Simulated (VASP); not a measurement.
# SnO (P4/nmm) in VASP: a series of runs

SnO is run at these levels: PBEsol; tasks: single point.

Everything below comes from runs of VASP 6.6.1. Logs are shortened: lines on timing, memory, paths and dates and some standing lists are left out, and cuts for length are marked.

## 1. The cell of the first run

Symmetry: P4/nmm, No. 129, tetragonal system. The conventional cell has a = 3.626 Å, b = 3.626 Å, c = 4.810 Å, α = 90.00°, β = 90.00°, γ = 90.00°. Sn (site symmetry 4mm) has 4 O at 2.16 Å within 2.9 Å. Within 2.9 Å of O (site symmetry -4m2) lie 4 Sn at 2.16 Å and 4 O at 2.56 Å.

## 2. Single point, PBEsol (15.81 Å³/atom)

INCAR

```
SYSTEM = SnO
PREC = Accurate
ENCUT = 520
EDIFF = 1E-6
ISMEAR = 0
SIGMA = 0.15
LREAL = .FALSE.
LASPH = .TRUE.
NELM = 60
ALGO = Normal
ISIF = 2
LWAVE = .FALSE.
LCHARG = .FALSE.
GGA = PS
NBANDS = 28
```

KPOINTS

```
regular mesh
0
G
  12 12 10
  0 0 0
```

POSCAR

```
SnO
1.0
    3.6263091335      0.0000000000      0.0000000000
    0.0000000000      3.6263091335      0.0000000000
    0.0000000000      0.0000000000      4.8102990656
Sn O
2 2
Direct
    0.0000000000      0.5000000000      0.2425296443
    0.5000000000      0.0000000000      0.7574703557
    0.0000000000      0.0000000000      0.0000000000
    0.5000000000      0.5000000000      0.0000000000
```

Potentials or basis: VASP PAW PBE potentials, release 64 (Sn_d, O).

Run with:

```sh
$ cat potpaw_PBE.64/Sn_d/POTCAR potpaw_PBE.64/O/POTCAR > POTCAR
$ mpirun -np 1 vasp_std > vasp.out
```

OUTCAR:

```text
SYSTEM = SnO
   PREC = Accurate
   ENCUT = 520
   EDIFF = 1E-6
   ISMEAR = 0
   LREAL = .FALSE.
   LASPH = .TRUE.
   NELM = 60
   ISIF = 2
   GGA = PS

 ion  position               nearest neighbor table
   1  0.000  0.500  0.243-   3 2.16   4 2.16   3 2.16   4 2.16   2 3.47   2 3.47   2 3.47   2 3.47
                             2 3.57   2 3.57   2 3.57   2 3.57
   2  0.500  0.000  0.757-   3 2.16   4 2.16   4 2.16   3 2.16   1 3.47   1 3.47   1 3.47   1 3.47
                             1 3.57   1 3.57   1 3.57   1 3.57
   3  0.000  0.000  0.000-   1 2.16   2 2.16   1 2.16   2 2.16
   4  0.500  0.500  0.000-   1 2.16   2 2.16   2 2.16   1 2.16

  LATTYP: Found a simple tetragonal cell.
 ALAT       =     3.6263091335
 C/A-ratio  =     1.3265000000

  Lattice vectors:

 A1 = (   3.6263091335,   0.0000000000,   0.0000000000)
 A2 = (   0.0000000000,   3.6263091335,   0.0000000000)
 A3 = (   0.0000000000,   0.0000000000,   4.8102990656)

Analysis of symmetry for initial positions (statically):
=====================================================================
 Subroutine PRICEL returns:
 Original cell was already a primitive cell.

 Routine SETGRP: Setting up the symmetry group for a
 simple tetragonal supercell.

 Subroutine GETGRP returns: Found 16 space group operations
 (whereof  8 operations were pure point group operations)
 out of a pool of 16 trial point group operations.

The static configuration has the point symmetry D_2d.
 The point group associated with its full space group is D_4h.

Analysis of symmetry for dynamics (positions and initial velocities):
=====================================================================
 Subroutine PRICEL returns:
 Original cell was already a primitive cell.

 Routine SETGRP: Setting up the symmetry group for a
 simple tetragonal supercell.

 Subroutine GETGRP returns: Found 16 space group operations
 (whereof  8 operations were pure point group operations)
 out of a pool of 16 trial point group operations.

The dynamic configuration has the point symmetry D_2d.
 The point group associated with its full space group is D_4h.

 Subroutine INISYM returns: Found 16 space group operations
 (whereof  8 operations are pure point group operations),
 and found     1 'primitive' translations

----------------------------------------------------------------------------------------

                                     Primitive cell

  volume of cell :      63.2560

  direct lattice vectors                    reciprocal lattice vectors
     3.626309133  0.000000000  0.000000000     0.275762480  0.000000000  0.000000000
     0.000000000  3.626309133  0.000000000     0.000000000  0.275762480  0.000000000
     0.000000000  0.000000000  4.810299066     0.000000000  0.000000000  0.207887282

  length of vectors
     3.626309133  3.626309133  4.810299066     0.275762480  0.275762480  0.207887282

  position of ions in fractional coordinates (direct lattice)
     0.000000000  0.500000000  0.242529644
     0.500000000  0.000000000  0.757470356
     0.000000000  0.000000000  0.000000000
     0.500000000  0.500000000  0.000000000

  ion indices of the primitive-cell ions
   primitive index   ion index
                 1           1
                 2           2
                 3           3
                 4           4

----------------------------------------------------------------------------------------

 KPOINTS: regular mesh

Automatic generation of k-mesh.
 Grid dimensions read from file:
 generate k-points for:   12   12   10

 Generating k-lattice:

  Cartesian coordinates                     Fractional coordinates (reciprocal lattice)
     0.022980207  0.000000000  0.000000000     0.083333333  0.000000000  0.000000000
     0.000000000  0.022980207  0.000000000     0.000000000  0.083333333  0.000000000
     0.000000000  0.000000000  0.020788728     0.000000000  0.000000000  0.100000000

  Length of vectors
     0.022980207  0.022980207  0.020788728

  Shift w.r.t. Gamma in fractional coordinates (k-lattice)
     0.000000000  0.000000000  0.000000000

 Subroutine IBZKPT returns following result:
 ===========================================

 Found    168 irreducible k-points:

 Following reciprocal coordinates:
            Coordinates               Weight
  0.000000  0.000000  0.000000      1.000000
  0.083333  0.000000  0.000000      4.000000
  0.166667  0.000000  0.000000      4.000000
  0.250000  0.000000  0.000000      4.000000
  0.333333  0.000000  0.000000      4.000000
  0.416667  0.000000  0.000000      4.000000
[... 16 lines left out ...]
  0.333333  0.333333  0.000000      4.000000
  0.416667  0.333333  0.000000      8.000000
 [... further k-points ...]
   k-points           NKPTS =    168   k-points in BZ     NKDIM =    168   number of bands    NBANDS=     28
   number of dos      NEDOS =    301   number of ions     NIONS =      4
   total plane-waves  NPLWV =  28224
   dimension x,y,z NGX =    28 NGY =   28 NGZ =   36
   dimension x,y,z NGXF=    56 NGYF=   56 NGZF=   72
   ions per type =               2   2
   NGX,Y,Z   is equivalent  to a cutoff of  12.84, 12.84, 12.44 a.u.
   NGXF,Y,Z  is equivalent  to a cutoff of  25.67, 25.67, 24.88 a.u.
 SYSTEM =  SnO
   PREC   = accura    normal or accurate (medium, high low for compatibility)
   ISTART =      0    job   : 0-new  1-cont  2-samecut
   ICHARG =      2    charge: 1-file 2-atom 10-const
   ISPIN  =      1    spin polarized calculation?
   LNONCOLLINEAR =      F non collinear calculations
   LSORBIT =      F    spin-orbit coupling
   LASPH  =      T    aspherical Exc in radial PAW
   ENCUT  =  520.0 eV  38.22 Ry    6.18 a.u.   6.74  6.74  8.94*2*pi/ulx,y,z
   NELM   =     60;   NELMIN=  2; NELMDL= -5     # of ELM steps
   EDIFF  = 0.1E-05   stopping-criterion for ELM
   LREAL  =      F    real-space projection
   EDIFFG = 0.1E-04   stopping-criterion for IOM
   NSW    =      0    number of steps for IOM
   IBRION =     -1    ionic relax: 0-MD 1-quasi-New 2-CG
   NFREE  =      0    steps in history (QN), initial steepest desc. (CG)
   ISIF   =      2    stress and relaxation
   ISYM   =      2    0-nonsym 1-usesym 2-fastsym
   POTIM  = 0.5000    time-step for ionic-motion
   TEBEG  =    0.0;   TEEND  =   0.0 temperature during run
   PSTRESS=    0.0 pullay stress
   NELECT =      40.0000    total number of electrons
   NUPDOWN=      -1.0000    fix difference up-down
   EMIN   =  10.00;   EMAX   =-10.00  energy-range for DOS
   EFERMI =   0.00;   METHOD = LEGACY
   ISMEAR =     0;   SIGMA  =   0.15  broadening in eV -4-tet -1-fermi 0-gaus
   EFERMI_NEDOS =   21; number of points for ismear=-14 and -15
   IALGO  =     38    algorithm
   IMIX   =      4    mixing-type and parameters
     AMIX     =   0.40;   BMIX     =  1.00
     AMIX_MAG =   1.60;   BMIX_MAG =  1.00
  volume/ion in A,a.u.               =      15.81       106.72
  Fermi-wavevector in a.u.,A,eV,Ry     =   1.405166  2.655378 26.864582  1.974491
  Thomas-Fermi vector in A             =   2.527654
   LORBIT       =      0    0 simple, 1 ext, 2 COOP (PROOUT), +10 PAW based schemes
   GGA     = PS    functional components
   LHFCALC =     F    Hartree Fock is set to
   AEXX    =    0.0000 exact exchange contribution
   IVDW    =     0    specifies the selected vdW correction
   LEPSILON=     F    determine dielectric tensor
   LRPA    =     F    only Hartree local field effects (RPA)
 non-spin polarized calculation
 Gauss-broadening in eV      SIGMA  =   0.15
  energy-cutoff  :      520.00
  volume of cell :       63.26
 maximum number of plane-waves:      1728
 NGX is ok and might be reduce to    28

 number of electron      39.9999972 magnetization

 Free energy of the ion-electron system (eV)
  ---------------------------------------------------
  ext. energy  EPLUGINS =         0.00000000
  ---------------------------------------------------
  free energy    TOTEN  =       -23.96835836 eV

  energy without entropy =      -23.96402010  energy(sigma->0) =      -23.96618923

 E-fermi :   8.6515     XC(G=0): -11.0176

 val. band max:        8.6472434672   @ k =   0.1667   0.0000   0.0000
 cond. band min:       8.7181954031   @ k =   0.0833   0.0833   0.1000
 fundamental gap:      0.0709519359
 Fermi energy:         8.6514634560

 k-point     1 :       0.0000    0.0000    0.0000
  band No.  band energies     occupation
      1     -13.9043      2.00000
      2     -13.2850      2.00000
      3     -13.2679      2.00000
      4     -13.2679      2.00000
      5     -13.1872      2.00000
      6     -13.1805      2.00000
[... 20 lines left out ...]
     27      15.2543      0.00000
     28      15.4644      0.00000

 k-point     2 :       0.0833    0.0000    0.0000
  band No.  band energies     occupation
      1     -13.9018      2.00000
      2     -13.2871      2.00000
      3     -13.2671      2.00000
      4     -13.2651      2.00000
      5     -13.2488      2.00000
      6     -13.1828      2.00000
[... 20 lines left out ...]
     27      15.3795      0.00000
     28      16.3042      0.00000

 k-point     3 :       0.1667    0.0000    0.0000
  band No.  band energies     occupation
      1     -13.8950      2.00000
      2     -13.4234      2.00000
      3     -13.2640      2.00000
      4     -13.2588      2.00000
      5     -13.2572      2.00000
      6     -13.1856      2.00000
[... 20 lines left out ...]
     27      15.5471      0.00000
     28      17.8705      0.00000

 k-point     4 :       0.2500    0.0000    0.0000
  band No.  band energies     occupation
      1     -13.8849      2.00000
      2     -13.5622      2.00000
      3     -13.2576      2.00000
      4     -13.2453      2.00000
      5     -13.2414      2.00000
      6     -13.1905      2.00000
[... 578 lines left out ...]
     27      16.4684      0.00000
     28      16.4684      0.00000

 k-point    23 :       0.3333    0.3333    0.0000
  band No.  band energies     occupation
      1     -13.9024      2.00000
      2     -13.8311      2.00000
      3     -13.2201      2.00000
      4     -13.2161      2.00000
      5     -13.2148      2.00000
      6     -13.1924      2.00000
[... 20 lines left out ...]
     27      16.0382      0.00000
     28      16.9447      0.00000

 k-point    24 :       0.4167    0.3333    0.0000
  band No.  band energies     occupation
      1     -13.9063      2.00000
      2     -13.8721      2.00000
      3     -13.2221      2.00000
      4     -13.2209      2.00000
      5     -13.1996      2.00000
      6     -13.1832      2.00000
[... 20 lines left out ...]
     27      16.4105      0.00000
     28      16.5640      0.00000

 [... further k-points ...]

------------------------ aborting loop because EDIFF is reached ----------------------------------------

  FORCE on cell =-STRESS in cart. coord.  units (eV):
  Direction    XX          YY          ZZ          XY          YZ          ZX
  --------------------------------------------------------------------------------------
  -------------------------------------------------------------------------------------
  Total        5.3989074      5.3989074      2.4930894      0.0000000     -0.0000000      0.0000000
  in kB      136.7460315    136.7460315     63.1461249      0.0000000     -0.0000000      0.0000000
  external PRESSURE =     112.2127293 kB  Pullay stress =       0.0000000 kB

 VOLUME and BASIS-vectors are now :
 -----------------------------------------------------------------------------
  energy-cutoff  :      520.00
  volume of cell :       63.26
      direct lattice vectors                 reciprocal lattice vectors
     3.626309133  0.000000000  0.000000000     0.275762480  0.000000000  0.000000000
     0.000000000  3.626309133  0.000000000     0.000000000  0.275762480  0.000000000
     0.000000000  0.000000000  4.810299066     0.000000000  0.000000000  0.207887282

 POSITION                                       TOTAL-FORCE (eV/Angst)
 -----------------------------------------------------------------------------------
      0.00000      1.81315      1.16664         0.000000     -0.000000      1.177648
      1.81315      0.00000      3.64366        -0.000000      0.000000     -1.177648
      0.00000      0.00000      0.00000         0.000000     -0.000000      0.000000
      1.81315      1.81315      0.00000         0.000000      0.000000      0.000000
 -----------------------------------------------------------------------------------
    total drift:                                0.000000      0.000000      0.000000

  FREE ENERGIE OF THE ION-ELECTRON SYSTEM (eV)
  ---------------------------------------------------
  free  energy   TOTEN  =       -23.9683583611 eV

  energy  without entropy=      -23.9640200986  energy(sigma->0) =      -23.96618923
```

Wall time 90 s (1 thread of Intel Xeon 6975P-C (Granite Rapids), shared host); peak memory 0.35 GiB.

What came out:

```
Free energy            : -23.9684 eV
Pressure               : 11.2 GPa
Largest force          : 1.178 eV/Å
Band gap on the k mesh : zero (bands 20 and 21 overlap by 0.73 eV)
```

Forces in eV/Å, atoms in the order of the input:
```
Sn   0.000  0.000  1.178
Sn   0.000  0.000 -1.178
O    0.000  0.000  0.000
O    0.000  0.000  0.000
```

Stress tensor (GPa, compression positive):
```
13.67  0.00  0.00
 0.00 13.67  0.00
 0.00  0.00  6.31
```

Caveat: the stress differs along the axes, from 6 to 14 GPa; semilocal functionals underestimate gaps, and a narrow one can read as zero; the PAW data sets were made with another functional, which shifts forces and pressure a little; spin-orbit coupling is left out, which moves the levels of the heavy elements.

## 3. Single point, PBEsol (15.81 Å³/atom)

INCAR

```
SYSTEM = SnO
ALGO = Normal
EDIFF = 1E-6
ENCUT = 520
GGA = PS
ISIF = 2
ISMEAR = 0
LASPH = .True.
LCHARG = .False.
LREAL = .False.
LWAVE = .False.
NBANDS = 28
NELM = 80
PREC = Accurate
SIGMA = 0.15
```

KPOINTS

```
k-points
0
Gamma
  12 12 10
  0 0 0
```

POSCAR

```
SnO
1.0
    3.7759069760      0.0000000000      0.0000000000
    0.0000000000      3.7759069760      0.0000000000
    0.0000000000      0.0000000000      4.4366906968
Sn O
2 2
Direct
    0.0000000000      0.5000000000      0.2425296443
    0.5000000000      0.0000000000      0.7574703557
    0.0000000000      0.0000000000      0.0000000000
    0.5000000000      0.5000000000      0.0000000000
```

Potentials or basis: VASP PAW PBE potentials, release 64 (Sn_d, O).

Run with:

```sh
$ cat potpaw_PBE.64/Sn_d/POTCAR potpaw_PBE.64/O/POTCAR > POTCAR
$ mpirun -np 1 vasp_std > vasp.out
```

OUTCAR:

```text
SYSTEM = SnO
   EDIFF = 1E-6
   ENCUT = 520
   GGA = PS
   ISIF = 2
   ISMEAR = 0
   LASPH = .True.
   LREAL = .False.
   NELM = 80
   PREC = Accurate

 ion  position               nearest neighbor table
   1  0.000  0.500  0.243-   3 2.17   4 2.17   3 2.17   4 2.17   2 3.43   2 3.43   2 3.43   2 3.43
                             2 3.51   2 3.51   2 3.51   2 3.51
   2  0.500  0.000  0.757-   3 2.17   4 2.17   4 2.17   3 2.17   1 3.43   1 3.43   1 3.43   1 3.43
                             1 3.51   1 3.51   1 3.51   1 3.51
   3  0.000  0.000  0.000-   1 2.17   2 2.17   1 2.17   2 2.17
[... 949 lines left out ...]
  --------------------------------------------------------------------------------------
  -------------------------------------------------------------------------------------
  Total        3.2242331      3.2242331      4.0377027      0.0000000      0.0000000      0.0000000
  in kB       81.6648736     81.6648736    102.2688084      0.0000000      0.0000000      0.0000000
  external PRESSURE =      88.5328519 kB  Pullay stress =       0.0000000 kB

 VOLUME and BASIS-vectors are now :
 -----------------------------------------------------------------------------
  energy-cutoff  :      520.00
  volume of cell :       63.26
      direct lattice vectors                 reciprocal lattice vectors
     3.775906976  0.000000000  0.000000000     0.264837033  0.000000000  0.000000000
     0.000000000  3.775906976  0.000000000     0.000000000  0.264837033  0.000000000
     0.000000000  0.000000000  4.436690697     0.000000000  0.000000000  0.225393219

 POSITION                                       TOTAL-FORCE (eV/Angst)
 -----------------------------------------------------------------------------------
      0.00000      1.88795      1.07603         0.000000     -0.000000      1.495602
      1.88795      0.00000      3.36066        -0.000000     -0.000000     -1.495602
      0.00000      0.00000      0.00000         0.000000      0.000000      0.000000
      1.88795      1.88795      0.00000         0.000000     -0.000000      0.000000
 -----------------------------------------------------------------------------------
    total drift:                                0.000000      0.000000      0.000000

  FREE ENERGIE OF THE ION-ELECTRON SYSTEM (eV)
  ---------------------------------------------------
  free  energy   TOTEN  =       -24.0422957371 eV

  energy  without entropy=      -24.0404597933  energy(sigma->0) =      -24.04137777
```

OSZICAR:

```text
N       E                     dE             d eps       ncg     rms          rms(c)
DAV:   1     0.419533970155E+03    0.41953E+03   -0.19922E+04  9804   0.227E+03
DAV:   2     0.351376801393E+02   -0.38440E+03   -0.36941E+03  9692   0.554E+02
DAV:   3    -0.242595134210E+02   -0.59397E+02   -0.58314E+02 10656   0.181E+02
DAV:   4    -0.270570375481E+02   -0.27975E+01   -0.27831E+01 11088   0.414E+01
DAV:   5    -0.271211484385E+02   -0.64111E-01   -0.64102E-01 10348   0.675E+00    0.109E+01
DAV:   6    -0.240754380786E+02    0.30457E+01   -0.12702E+01 15268   0.414E+01    0.469E+00
DAV:   7    -0.240745218936E+02    0.91619E-03   -0.15285E+00 10672   0.770E+00    0.242E+00
DAV:   8    -0.240523938168E+02    0.22128E-01   -0.25820E-01 13244   0.364E+00    0.765E-01
DAV:   9    -0.240417239054E+02    0.10670E-01   -0.44823E-02 14616   0.259E+00    0.208E-01
DAV:  10    -0.240423840981E+02   -0.66019E-03   -0.53391E-03 13200   0.709E-01    0.847E-02
DAV:  11    -0.240422862673E+02    0.97831E-04   -0.74838E-04 14616   0.302E-01    0.194E-02
DAV:  12    -0.240423041845E+02   -0.17917E-04   -0.14811E-04 11000   0.718E-02    0.266E-02
DAV:  13    -0.240422954796E+02    0.87049E-05   -0.39771E-05 12576   0.639E-02    0.293E-03
DAV:  14    -0.240422957371E+02   -0.25744E-06   -0.36946E-06  9460   0.134E-02
   1 F= -.24042296E+02 E0= -.24041378E+02  d E =-.183594E-02
```

It took 93 s on 1 thread of Intel Xeon 6975P-C (Granite Rapids), shared host; peak memory 0.35 GiB.

Results:

```
Free energy            : -24.0423 eV
Pressure               : 8.9 GPa
Largest force          : 1.496 eV/Å
Band gap on the k mesh : zero (bands 20 and 21 overlap by 0.07 eV)
```

Forces on the atoms (eV/Å):
```
Sn   0.000  0.000  1.496
Sn   0.000  0.000 -1.496
O    0.000  0.000  0.000
O    0.000  0.000  0.000
```

Caveat: the cell stands under pressure; semilocal functionals underestimate gaps, and a narrow one can read as zero; the PAW data sets were made with another functional, which shifts forces and pressure a little; spin-orbit coupling is left out, which moves the levels of the heavy elements.

(Part 1 of 2 ends here.)

The gap in the log of VASP goes by the Fermi energy; the results here count the filled bands.